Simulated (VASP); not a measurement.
Write the native input for VASP 6.6.1 that does the following.

```yaml
Task: single point
Functional: r2SCAN
Potentials_or_basis: VASP PAW PBE potentials, release 64 (Si, Ge_d)
Cutoff: 550 eV
k_mesh: 6 × 6 × 4
Occupations: gaussian, width 0.01 eV
Spin: no spin polarisation
Dipole_correction: no
Further_INCAR_settings: ALGO = Normal; EDIFF = 1e-06; NBANDS = 21
```

Crystal: Si3Ge.

```
Si Ge
1.0
     3.88810    0.00000    0.00000
     0.00000    3.88810    0.00000
     0.00000    0.00000    5.48368
Si Ge
3 1
Direct
  0.50000 0.00000 0.75488
  0.50000 0.50000 0.00000
  0.00000 0.50000 0.24512
  0.00000 0.00000 0.50000
```

The input as run:

POSCAR

```
Si3Ge
1.0
    3.8880966177      0.0000000000      0.0000000000
    0.0000000000      3.8880966177      0.0000000000
    0.0000000000      0.0000000000      5.4836775972
Si Ge
3 1
Direct
    0.5000000000      0.0000000000      0.7548774920
    0.5000000000      0.5000000000      0.0000000000
    0.0000000000      0.5000000000      0.2451225080
    0.0000000000      0.0000000000      0.5000000000
```

INCAR.step1

```
ALGO = Normal
EDIFF = 1E-5
ENCUT = 550
GGA = PE
GGA_COMPAT = False
ISMEAR = 0
LASPH = True
LCHARG = False
LREAL = False
LWAVE = True
NBANDS = 21
NELM = 120
PREC = Accurate
SIGMA = 0.01
```

INCAR.step2

```
ALGO = Normal
EDIFF = 1E-6
ENCUT = 550
GGA_COMPAT = False
ISIF = 2
ISMEAR = 0
ISTART = 1
LASPH = True
LCHARG = True
LELF = True
LMIXTAU = True
LREAL = False
LVHAR = True
LWAVE = False
METAGGA = R2SCAN
NBANDS = 21
NELM = 120
PREC = Accurate
SIGMA = 0.01
```

KPOINTS

```
k-points
0
Gamma
  6 6 4
```

Potentials or basis: VASP PAW PBE potentials, release 64 (Si, Ge_d).

Run with:

```bash
$ cat potpaw_PBE.64/Si/POTCAR potpaw_PBE.64/Ge_d/POTCAR > POTCAR
$ cp INCAR.step1 INCAR
$ mpirun -np 1 vasp_std > vasp.out
$ cp INCAR.step2 INCAR
$ mpirun -np 1 vasp_std > vasp.out
```

It gave:

| Item | Value |
| --- | --- |
| Pressure | -0.1 GPa |
| Largest force | 0.020 eV/Å |
| Band gap on the k mesh | 0.58 eV (least direct gap 0.85 eV) |

Caveat: the PAW data sets were made with another functional, which shifts forces and pressure a little.

Run time: 3.4 min on 1 thread of Intel Xeon 8481C, with other jobs on the host, peak memory 0.22 GiB.
